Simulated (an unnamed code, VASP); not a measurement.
Two plane-wave programs on Co

```xyz
8
Lattice="4.3349 0.0000 0.0000 0.0000 4.3349 0.0000 0.0000 0.0000 4.3349" Properties=species:S:1:pos:R:3 pbc="T T T"
Co    0.0000    0.0000    4.3349
Co    2.1674    2.1674    2.1674
Co    1.0837    4.3349    2.1674
Co    3.2512    4.3349    2.1674
Co    2.1674    1.0837    4.3349
Co    2.1674    3.2512    4.3349
Co    4.3349    2.1674    1.0837
Co    4.3349    2.1674    3.2512
```

Alike in both runs: functional PBEsol; k mesh 6 × 6 × 6; occupations fermi-dirac, width 0.1 eV; no spin polarisation.

The unnamed code relaxed the structure, and its values are those at the end. VASP's run is a single point on that final structure, the one shown.

|  | VASP | unnamed code |
| --- | --- | --- |
| version | VASP 6.6.1 | unnamed code |
| potentials or method | VASP PAW PBE potentials, release 64 (Co_sv) | plane waves (420 eV) with PAW, scalar-relativistic |
| plane-wave cutoff (eV) | 690 | 420 |
| valence electrons in the cell | 136 | 136 |

|  | VASP | unnamed code | unnamed code less VASP |
| --- | --- | --- | --- |
| pressure (GPa) | -1.3 | 0.0 | +1.34 |

VASP's potentials were made for PBE, not for PBEsol, and the unnamed code warns of the same on its side.

Cost of the runs:

- unnamed code: 15 s of wall time on 4 threads of an Intel Xeon Platinum 8488C (Sapphire Rapids), started by `dft run input.yaml --threads 4 --pin off --max-ram 8192MiB --backend cpu --events-out ev --progress --plain --runs-dir out`.

Each run was timed once on a host shared with other jobs, which can slow it. The unnamed code's time covers its whole relaxation, of 8 steps. The unnamed code was a development build.
